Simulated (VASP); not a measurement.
Runs of VASP 6.6.1 on Li7As. The structure is that of space group Fm-3m (No. 225), or close to it. The cells are those of the table. The cell was generated, and may not be a known phase.

| task | cell | k mesh | cutoff (eV) | gap on the mesh (eV) | pressure (GPa) | relaxed volume (Å³/atom) |
| --- | --- | --- | --- | --- | --- | --- |
| single point | a = 5.794 Å, angles 60.0°, 8 atoms | 4 × 4 × 4 | 520 | none | - | - |
| single point | a = 5.220 Å, angles 60.0°, 8 atoms | 4 × 4 × 4 | 520 | none | - | - |
| single point | a = 5.794 Å, angles 60.0°, 8 atoms | 8 × 8 × 8 | 520 | none | - | - |
| relaxation of cell and atoms | relaxed from a = 5.794 Å, angles 60.0°, 8 atoms | 8 × 8 × 8 | 600 | none | -0.1 | 17.16 |
| relaxation of cell and atoms | relaxed from a = 5.220 Å, angles 60.0°, 8 atoms | 4 × 4 × 4 | 600 | none | 0.0 | (a) |

Alike in all rows: level PBE; potentials or basis VASP PAW PBE potentials, release 64 (Li_sv, As); no spin polarisation; smearing gaussian 0.1 eV.

Question: Estimate the missing entries.

Answer: (a) 17.11.

Caveats: some runs use coarse meshes; the cutoff is under 1.25 times the usual one of these potentials, so pressure, stress and relaxed cells hold a basis-set (Pulay) error; the volume moved by over 15 % at a fixed basis, so the end points are rough (at least some runs).

A k mesh can miss the band edges, and the runs leave out spin-orbit coupling on As.

A gap of «none» marks levels without a gap at the run's occupations.

Wall time of the runs with 8 atoms in the input: PBE single point (3 runs), 22 s to 4.5 min each; PBE cell relaxation (2 runs), 1.7 to 2 min each. They ran on one MPI rank of Intel Xeon Platinum 8488C (Sapphire Rapids). Launch command: `mpirun -np 1 vasp_std > vasp.out`. Each time covers all that its run computed. The hosts were shared with other jobs.
